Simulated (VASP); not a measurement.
Input of a VASP 6.6.1 run:

File INCAR:

```
SYSTEM = Al31MoP32
PREC = Accurate ; ENCUT = 400
EDIFF = 1E-6 ; ISMEAR = -1
SIGMA = 0.05 ; LREAL = Auto
LASPH = .TRUE. ; NELM = 120
ALGO = Normal ; ISIF = 2
LWAVE = .FALSE. ; LCHARG = .TRUE.
GGA = PS ; LELF = .TRUE.
LVHAR = .TRUE. ; NBANDS = 172
NELECT = 268.0 ; ISYM = 0
GGA_COMPAT = .FALSE.
```

Contents of KPOINTS:

```
Automatic mesh
0
Gamma
  1 1 1
  0.25 0.25 0.25
```

Contents of POSCAR:

```
Al31MoP32
1.0
   10.9400000000      0.0000000000      0.0000000000
    0.0000000000     10.9400000000      0.0000000000
    0.0000000000      0.0000000000     10.9400000000
Al Mo P
31 1 32
Direct
    0.0000460000      0.0005600000      0.9999060000
    0.0004360000      0.0009530000      0.5001540000
    0.0004970000      0.5007560000      0.0003080000
    0.9997180000      0.5002130000      0.4996400000
    0.5002160000      0.0007680000      0.0003570000
    0.4996510000      0.0001730000      0.4996270000
    0.4996980000      0.5001420000      0.9995050000
    0.2500410000      0.2505750000      0.9999090000
    0.2498130000      0.2502970000      0.5007630000
    0.2505020000      0.7501690000      0.9998040000
    0.2499610000      0.7483770000      0.4986770000
    0.7496880000      0.2508780000      0.9997910000
    0.7477920000      0.2504750000      0.4986800000
    0.7495400000      0.7500190000      0.0001360000
    0.7506130000      0.7510210000      0.4993640000
    0.2501120000      0.0004020000      0.2500450000
    0.2505670000      0.0003690000      0.7497970000
    0.2499730000      0.5013230000      0.2498140000
    0.2500560000      0.4991140000      0.7479470000
    0.7497760000      0.0003110000      0.2505080000
    0.7496360000      0.0005800000      0.7495800000
    0.7480470000      0.4990300000      0.2498880000
    0.7506860000      0.4998460000      0.7507490000
    0.0000930000      0.2505520000      0.2499910000
    0.9998360000      0.2509900000      0.7495310000
    0.9998470000      0.7502260000      0.2503950000
    0.0002780000      0.7501100000      0.7494970000
    0.5008530000      0.2503150000      0.2497380000
    0.4986560000      0.2503880000      0.7477890000
    0.4988040000      0.7482730000      0.2499850000
    0.4993690000      0.7510220000      0.7504290000
    0.5030510000      0.5034890000      0.5030410000
    0.1252430000      0.1255570000      0.1250850000
    0.1251250000      0.1254900000      0.6260080000
    0.1251180000      0.6264700000      0.1250500000
    0.1247250000      0.6253010000      0.6249140000
    0.6260170000      0.1254170000      0.1250040000
    0.6249210000      0.1250360000      0.6248950000
    0.6249630000      0.6252160000      0.1246070000
    0.6268780000      0.6271400000      0.6268020000
    0.3750200000      0.3755120000      0.1248720000
    0.3773050000      0.3777390000      0.6206650000
    0.3753460000      0.8757950000      0.1249130000
    0.3744460000      0.8752000000      0.6244260000
    0.8755120000      0.3757030000      0.1247380000
    0.8746270000      0.3750220000      0.6244090000
    0.8749750000      0.8755020000      0.1250130000
    0.8755470000      0.8759350000      0.6251150000
    0.3750320000      0.1255280000      0.3749310000
    0.3753580000      0.1254010000      0.8754610000
    0.3773480000      0.6212490000      0.3773460000
    0.3745210000      0.6250040000      0.8745970000
    0.8754380000      0.1255070000      0.3752960000
    0.8750060000      0.1256970000      0.8748180000
    0.8747310000      0.6249640000      0.3744090000
    0.8755650000      0.6257940000      0.8754330000
    0.1250310000      0.3755030000      0.3749220000
    0.1248790000      0.3757590000      0.8752900000
    0.1248880000      0.8758610000      0.3752840000
    0.1252210000      0.8754670000      0.8750000000
    0.6207040000      0.3777880000      0.3772020000
    0.6245000000      0.3748260000      0.8745940000
    0.6244920000      0.8751150000      0.3744650000
    0.6251660000      0.8758910000      0.8753930000
```

Potentials or basis: VASP PAW PBE potentials, release 64 (Al, Mo_sv, P).

Command:

```console
$ cat potpaw_PBE.64/Al/POTCAR potpaw_PBE.64/Mo_sv/POTCAR potpaw_PBE.64/P/POTCAR > POTCAR
$ mpirun -np 1 vasp_std > vasp.out
```

Question: Predict the largest force.

Answer: 0.154 eV/Å.

Forces on the atoms (eV/Å):
```
Al  -0.003 -0.001  0.001
Al  -0.006 -0.007  0.031
Al  -0.008  0.028 -0.003
Al  -0.006  0.008  0.012
Al   0.031 -0.003 -0.002
Al   0.016 -0.008  0.012
Al   0.016  0.010 -0.001
Al   0.032  0.030 -0.004
Al   0.029  0.030 -0.066
Al   0.024  0.038 -0.004
Al   0.053  0.068 -0.013
Al   0.041  0.022 -0.007
Al   0.070  0.056 -0.014
Al   0.029  0.029 -0.006
Al   0.010  0.009  0.038
Al   0.032 -0.008  0.033
Al   0.021 -0.012  0.035
Al   0.026 -0.065  0.029
Al   0.054 -0.013  0.061
Al   0.040 -0.008  0.022
Al   0.026 -0.008  0.023
Al   0.067 -0.011  0.056
Al   0.009  0.039  0.002
Al  -0.009  0.028  0.029
Al  -0.009  0.025  0.039
Al  -0.009  0.039  0.020
Al  -0.007  0.027  0.028
Al  -0.066  0.029  0.024
Al  -0.011  0.054  0.069
Al  -0.015  0.069  0.048
Al   0.042  0.013  0.009
Mo  -0.053 -0.057 -0.061
P   -0.023 -0.015 -0.017
P   -0.016 -0.013 -0.038
P   -0.016 -0.034 -0.016
P   -0.044 -0.024 -0.028
P   -0.036 -0.012 -0.013
P   -0.028 -0.044 -0.030
P   -0.028 -0.023 -0.045
P   -0.079 -0.074 -0.078
P   -0.023 -0.027 -0.011
P    0.002  0.004  0.154
P   -0.027 -0.038 -0.008
P   -0.020 -0.026 -0.019
P   -0.037 -0.028 -0.007
P   -0.022 -0.022 -0.022
P   -0.010 -0.013  0.000
P    0.019  0.024 -0.025
P   -0.027 -0.017 -0.025
P   -0.029 -0.008 -0.040
P    0.004  0.150  0.003
P   -0.023 -0.023 -0.023
P   -0.038 -0.012 -0.032
P   -0.010 -0.011 -0.005
P   -0.028 -0.021 -0.023
P    0.021 -0.030  0.024
P   -0.012 -0.023 -0.021
P   -0.007 -0.030 -0.033
P   -0.007 -0.034 -0.032
P   -0.007 -0.012 -0.017
P    0.153  0.005  0.006
P   -0.024 -0.016 -0.023
P   -0.018 -0.022 -0.019
P   -0.025  0.019  0.021
```

Caveat: the cell carries a net charge on a neutralising background, which shifts energy and pressure; the PAW data sets were made with another functional, which shifts forces and pressure a little.

Time and hardware: the PBEsol single point behind this (64 atoms in its input) took 28 min of wall time on one MPI rank of AMD EPYC 7R13. The host was shared with other jobs, which can slow a run.
